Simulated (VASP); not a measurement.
# TiSe (Imm2) in VASP: single point with PBEsol

Aim: the single point of TiSe with PBEsol.

Program: VASP 6.6.1. These are calculated values, not measurements. Logs are shortened: lines on timing, memory, paths and dates and some standing lists are left out, and cuts for length are marked.

## Step 1: The cell of the first run

It takes space group Imm2 (No. 44, orthorhombic). Conventional cell: a = 4.011 Å, b = 4.051 Å, c = 5.701 Å, α = 90.00°, β = 90.00°, γ = 90.00°. Ti (site symmetry mm2) has 4 Se at 2.46 to 2.48 Å within 3.2 Å. Se (site symmetry mm2) has 4 Ti at 2.46 to 2.48 Å within 3.2 Å.

## Step 2: Single point, PBEsol, collinear spin

The input, INCAR:

```
SYSTEM = TiSe
  PREC = Accurate
  ENCUT = 520
  EDIFF = 1E-6
  ISMEAR = 0
  SIGMA = 0.05
  LREAL = .False.
  LASPH = .True.
  NELM = 150
  ALGO = Normal
  ISIF = 2
  LWAVE = .False.
  LCHARG = .True.
  ISPIN = 2
  MAGMOM = 0.79 0
  LORBIT = 11
  LMAXMIX = 4
  GGA = PS
  LELF = .True.
  LVHAR = .True.
  NBANDS = 20
```

The input, KPOINTS:

```
Automatic mesh
0
Gamma
  10 10 10
  0 0 0
```

The input, POSCAR:

```
TiSe
1.0
    0.0142528861      2.8505772220      2.8505772220
    2.8648301081      0.0000000000      2.8648301081
    2.8505772220      2.8505772220      0.0142528861
Ti Se
1 1
Direct
    0.0000000000      0.0000000000      0.0000000000
    0.2500000000      0.2500000000      0.2500000000
```

Potentials or basis: VASP PAW PBE potentials, release 64 (Ti_sv, Se).

The run is started by

```sh
$ cat potpaw_PBE.64/Ti_sv/POTCAR potpaw_PBE.64/Se/POTCAR > POTCAR
$ mpirun -np 1 vasp_std > vasp.out
```

OUTCAR:

```text
SYSTEM = TiSe
   PREC = Accurate
   ENCUT = 520
   EDIFF = 1E-6
   ISMEAR = 0
   LREAL = .False.
   LASPH = .True.
   NELM = 150
   ISIF = 2
   ISPIN = 2
   LORBIT = 11
   GGA = PS

 ion  position               nearest neighbor table
   1  0.000  0.000  0.000-   2 2.46   2 2.46   2 2.48   2 2.48
   2  0.250  0.250  0.250-   1 2.46   1 2.46   1 2.48   1 2.48

  LATTYP: Found a body centered orthorhombic cell.
 ALAT       =     4.0111683431
 B/A-ratio  =     1.0100502512
 C/A-ratio  =     1.4213201632

  Lattice vectors:

 A1 = (   0.0142528861,  -2.8505772220,   2.8505772220)
 A2 = (  -0.0142528861,  -2.8505772220,  -2.8505772220)
 A3 = (   2.8505772220,   2.8505772220,   0.0142528861)

Analysis of symmetry for initial positions (statically):
=====================================================================
 Subroutine PRICEL returns:
 Original cell was already a primitive cell.

 Routine SETGRP: Setting up the symmetry group for a
 body centered orthorhombic supercell.

 Subroutine GETGRP returns: Found  4 space group operations
 (whereof  4 operations were pure point group operations)
 out of a pool of  8 trial point group operations.

The static configuration has the point symmetry C_2v.

Analysis of symmetry for dynamics (positions and initial velocities):
=====================================================================
 Subroutine PRICEL returns:
 Original cell was already a primitive cell.

 Routine SETGRP: Setting up the symmetry group for a
 body centered orthorhombic supercell.

 Subroutine GETGRP returns: Found  4 space group operations
 (whereof  4 operations were pure point group operations)
 out of a pool of  8 trial point group operations.

The dynamic configuration has the point symmetry C_2v.

Analysis of structural, dynamic, and magnetic symmetry:
=====================================================================
 Subroutine PRICEL returns:
 Original cell was already a primitive cell.

 Routine SETGRP: Setting up the symmetry group for a
 body centered orthorhombic supercell.

 Subroutine GETGRP returns: Found  4 space group operations
 (whereof  4 operations were pure point group operations)
 out of a pool of  8 trial point group operations.

The overall configuration has the point symmetry C_2v.

 Subroutine INISYM returns: Found  4 space group operations
 (whereof  4 operations are pure point group operations),
 and found     1 'primitive' translations

----------------------------------------------------------------------------------------

                                     Primitive cell

  volume of cell :      46.3252

  direct lattice vectors                    reciprocal lattice vectors
     0.014252886  2.850577222  2.850577222    -0.176284494  0.175403071  0.176284494
     2.864830108  0.000000000  2.864830108     0.174530419 -0.175403071  0.174530419
     2.850577222  2.850577222  0.014252886     0.176284494  0.175403071 -0.176284494

  length of vectors
     4.031350164  4.051481593  4.031350164     0.304825660  0.302800218  0.304825660

  position of ions in fractional coordinates (direct lattice)
     0.000000000  0.000000000  0.000000000
     0.250000000  0.250000000  0.250000000

  ion indices of the primitive-cell ions
   primitive index   ion index
                 1           1
                 2           2

----------------------------------------------------------------------------------------

 KPOINTS: Automatic mesh

Automatic generation of k-mesh.
 Grid dimensions read from file:
 generate k-points for:   10   10   10

 Generating k-lattice:

  Cartesian coordinates                     Fractional coordinates (reciprocal lattice)
    -0.017628449  0.017540307  0.017628449     0.100000000  0.000000000 -0.000000000
     0.017453042 -0.017540307  0.017453042     0.000000000  0.100000000  0.000000000
     0.017628449  0.017540307 -0.017628449    -0.000000000  0.000000000  0.100000000

  Length of vectors
     0.030482566  0.030280022  0.030482566

  Shift w.r.t. Gamma in fractional coordinates (k-lattice)
     0.000000000  0.000000000  0.000000000

 Subroutine IBZKPT returns following result:
 ===========================================

 Found    171 irreducible k-points:

 Following reciprocal coordinates:
            Coordinates               Weight
  0.000000  0.000000  0.000000      1.000000
  0.100000  0.000000  0.000000      4.000000
  0.200000  0.000000  0.000000      4.000000
  0.300000  0.000000  0.000000      4.000000
  0.400000  0.000000  0.000000      4.000000
  0.500000  0.000000 -0.000000      2.000000
[... 16 lines left out ...]
 -0.400000  0.200000 -0.000000      8.000000
 -0.300000  0.200000 -0.000000      8.000000
 [... further k-points ...]
   k-points           NKPTS =    171   k-points in BZ     NKDIM =    171   number of bands    NBANDS=     20
   number of dos      NEDOS =    301   number of ions     NIONS =      2
   total plane-waves  NPLWV =  27000
   dimension x,y,z NGX =    30 NGY =   30 NGZ =   30
   dimension x,y,z NGXF=    60 NGYF=   60 NGZF=   60
   ions per type =               1   1
   NGX,Y,Z   is equivalent  to a cutoff of  12.37, 12.31, 12.37 a.u.
   NGXF,Y,Z  is equivalent  to a cutoff of  24.74, 24.62, 24.74 a.u.
 SYSTEM =  TiSe
   PREC   = accura    normal or accurate (medium, high low for compatibility)
   ISTART =      0    job   : 0-new  1-cont  2-samecut
   ICHARG =      2    charge: 1-file 2-atom 10-const
   ISPIN  =      2    spin polarized calculation?
   LNONCOLLINEAR =      F non collinear calculations
   LSORBIT =      F    spin-orbit coupling
   LASPH  =      T    aspherical Exc in radial PAW
   ENCUT  =  520.0 eV  38.22 Ry    6.18 a.u.   7.50  7.53  7.50*2*pi/ulx,y,z
   NELM   =    150;   NELMIN=  2; NELMDL= -5     # of ELM steps
   EDIFF  = 0.1E-05   stopping-criterion for ELM
   LREAL  =      F    real-space projection
   EDIFFG = 0.1E-04   stopping-criterion for IOM
   NSW    =      0    number of steps for IOM
   IBRION =     -1    ionic relax: 0-MD 1-quasi-New 2-CG
   NFREE  =      0    steps in history (QN), initial steepest desc. (CG)
   ISIF   =      2    stress and relaxation
   ISYM   =      2    0-nonsym 1-usesym 2-fastsym
   POTIM  = 0.5000    time-step for ionic-motion
   TEBEG  =    0.0;   TEEND  =   0.0 temperature during run
   PSTRESS=    0.0 pullay stress
   NELECT =      18.0000    total number of electrons
   NUPDOWN=      -1.0000    fix difference up-down
   EMIN   =  10.00;   EMAX   =-10.00  energy-range for DOS
   EFERMI =   0.00;   METHOD = LEGACY
   ISMEAR =     0;   SIGMA  =   0.05  broadening in eV -4-tet -1-fermi 0-gaus
   EFERMI_NEDOS =   21; number of points for ismear=-14 and -15
   IALGO  =     38    algorithm
   IMIX   =      4    mixing-type and parameters
     AMIX     =   0.40;   BMIX     =  1.00
     AMIX_MAG =   1.60;   BMIX_MAG =  1.00
  volume/ion in A,a.u.               =      23.16       156.31
  Fermi-wavevector in a.u.,A,eV,Ry     =   1.194611  2.257487 19.416809  1.427095
  Thomas-Fermi vector in A             =   2.330597
   LORBIT       =     11    0 simple, 1 ext, 2 COOP (PROOUT), +10 PAW based schemes
   GGA     = PS    functional components
   LHFCALC =     F    Hartree Fock is set to
   AEXX    =    0.0000 exact exchange contribution
   IVDW    =     0    specifies the selected vdW correction
   LEPSILON=     F    determine dielectric tensor
   LRPA    =     F    only Hartree local field effects (RPA)
 spin polarized calculation
 Gauss-broadening in eV      SIGMA  =   0.05
  energy-cutoff  :      520.00
  volume of cell :       46.33
 maximum number of plane-waves:      1277
 NGX is ok and might be reduce to    30
   NGX = 15   NGY = 15   NGZ = 15

 number of electron      17.9999999 magnetization       0.9615091

 Free energy of the ion-electron system (eV)
  ---------------------------------------------------
  ext. energy  EPLUGINS =         0.00000000
  ---------------------------------------------------
  free energy    TOTEN  =       -13.37673349 eV

  energy without entropy =      -13.37260318  energy(sigma->0) =      -13.37466833

 E-fermi :   5.4526     XC(G=0):  -9.8069

 val. band max:        5.4465647780   @ k =   0.4000   0.0000   0.0000
 cond. band min:       5.4573405164   @ k =  -0.4000   0.0000   0.3000
 fundamental gap:      0.0107757384
 Fermi energy:         5.4525545024

 spin component 1

 k-point     1 :       0.0000    0.0000    0.0000
  band No.  band energies     occupation
      1     -52.0639      1.00000
      2     -28.4662      1.00000
      3     -28.4659      1.00000
      4     -28.4658      1.00000
      5      -9.2087      1.00000
      6       1.2492      1.00000
[... 12 lines left out ...]
     19      17.2687      0.00000
     20      17.2723      0.00000

 k-point     2 :       0.1000    0.0000    0.0000
  band No.  band energies     occupation
      1     -52.0636      1.00000
      2     -28.4698      1.00000
      3     -28.4665      1.00000
      4     -28.4664      1.00000
      5      -9.1511      1.00000
      6       1.0541      1.00000
[... 12 lines left out ...]
     19      16.3241      0.00000
     20      16.4846      0.00000
[... 465 lines left out ...]
      3     -28.4795      1.00000
      4     -28.4733      1.00000
      5      -8.4798      1.00000
      6       0.0012      1.00000
[... 12 lines left out ...]
     19      17.1653      0.00000
     20      17.9763      0.00000

 k-point    24 :      -0.3000    0.2000   -0.0000
  band No.  band energies     occupation
      1     -52.0616      1.00000
      2     -28.4967      1.00000
      3     -28.4790      1.00000
      4     -28.4715      1.00000
      5      -8.5735      1.00000
      6       0.0955      1.00000
[... 12 lines left out ...]
     19      17.5218      0.00000
     20      18.4902      0.00000

 [... further k-points ...]

 spin component 2

 k-point     1 :       0.0000    0.0000    0.0000
  band No.  band energies     occupation
      1     -51.3066      1.00000
      2     -27.7105      1.00000
      3     -27.7052      1.00000
      4     -27.7009      1.00000
      5      -9.1662      1.00000
      6       1.4420      1.00000
[... 12 lines left out ...]
     19      17.5577      0.00000
     20      17.5602      0.00000

 k-point     2 :       0.1000    0.0000    0.0000
  band No.  band energies     occupation
      1     -51.3064      1.00000
      2     -27.7138      1.00000
      3     -27.7065      1.00000
      4     -27.7014      1.00000
      5      -9.1101      1.00000
      6       1.2421      1.00000
[... 12 lines left out ...]
     19      16.6058      0.00000
     20      16.6749      0.00000
[... 465 lines left out ...]
      3     -27.7184      1.00000
      4     -27.7116      1.00000
      5      -8.4588      1.00000
      6       0.1566      1.00000
[... 12 lines left out ...]
     19      17.4497      0.00000
     20      18.2243      0.00000

 k-point    24 :      -0.3000    0.2000   -0.0000
  band No.  band energies     occupation
      1     -51.3042      1.00000
      2     -27.7408      1.00000
      3     -27.7185      1.00000
      4     -27.7098      1.00000
      5      -8.5494      1.00000
      6       0.2548      1.00000
[... 12 lines left out ...]
     19      17.7220      0.00000
     20      18.7858      0.00000

 [... further k-points ...]

------------------------ aborting loop because EDIFF is reached ----------------------------------------

  FORCE on cell =-STRESS in cart. coord.  units (eV):
  Direction    XX          YY          ZZ          XY          YZ          ZX
  --------------------------------------------------------------------------------------
  -------------------------------------------------------------------------------------
  Total        0.0457117      0.0471687      0.0457117      0.0000000      0.0000000     -0.1609774
  in kB        1.5809586      1.6313475      1.5809586      0.0000000      0.0000000     -5.5674707
  external PRESSURE =       1.5977549 kB  Pullay stress =       0.0000000 kB

 VOLUME and BASIS-vectors are now :
 -----------------------------------------------------------------------------
  energy-cutoff  :      520.00
  volume of cell :       46.33
      direct lattice vectors                 reciprocal lattice vectors
     0.014252886  2.850577222  2.850577222    -0.176284494  0.175403071  0.176284494
     2.864830108  0.000000000  2.864830108     0.174530419 -0.175403071  0.174530419
     2.850577222  2.850577222  0.014252886     0.176284494  0.175403071 -0.176284494

 POSITION                                       TOTAL-FORCE (eV/Angst)
 -----------------------------------------------------------------------------------
      0.00000      0.00000      0.00000         0.000000      0.138798      0.000000
      1.43242      1.42529      1.43242        -0.000000     -0.138798     -0.000000
 -----------------------------------------------------------------------------------
    total drift:                                0.000000     -0.000082      0.000000

  FREE ENERGIE OF THE ION-ELECTRON SYSTEM (eV)
  ---------------------------------------------------
  free  energy   TOTEN  =       -13.3767334923 eV

  energy  without entropy=      -13.3726031750  energy(sigma->0) =      -13.37466833

 total charge

# of ion       s       p       d       tot
------------------------------------------
    1        2.162   6.095   2.014  10.272
    2        1.435   2.493   0.065   3.992
--------------------------------------------------
tot          3.597   8.588   2.079  14.264

 magnetization (x)

# of ion       s       p       d       tot
------------------------------------------
    1        0.009   0.005   0.779   0.792
    2       -0.005  -0.040   0.024  -0.021
--------------------------------------------------
tot          0.004  -0.035   0.803   0.771
```

Run time: 5.1 min. Hardware: 1 thread of Intel Xeon Platinum 8259CL at 2.50GHz (Skylake/Cascade Lake), shared host; peak memory 0.37 GiB.

What came out:

| Quantity | Value |
| --- | --- |
| Free energy | -13.3767 eV |
| Pressure | 0.2 GPa |
| Largest force | 0.139 eV/Å |
| Net moment | 0.96 μB per cell |
| Site moments | Ti +0.79; Se -0.02 μB |
| Valence electrons inside the program's atomic spheres | Ti 10.27; Se 3.99 |

Forces on the atoms (eV/Å):
```
Ti   0.000  0.139  0.000
Se   0.000 -0.139  0.000
```

Caveat: the PAW data sets were made with another functional, which shifts forces and pressure a little.
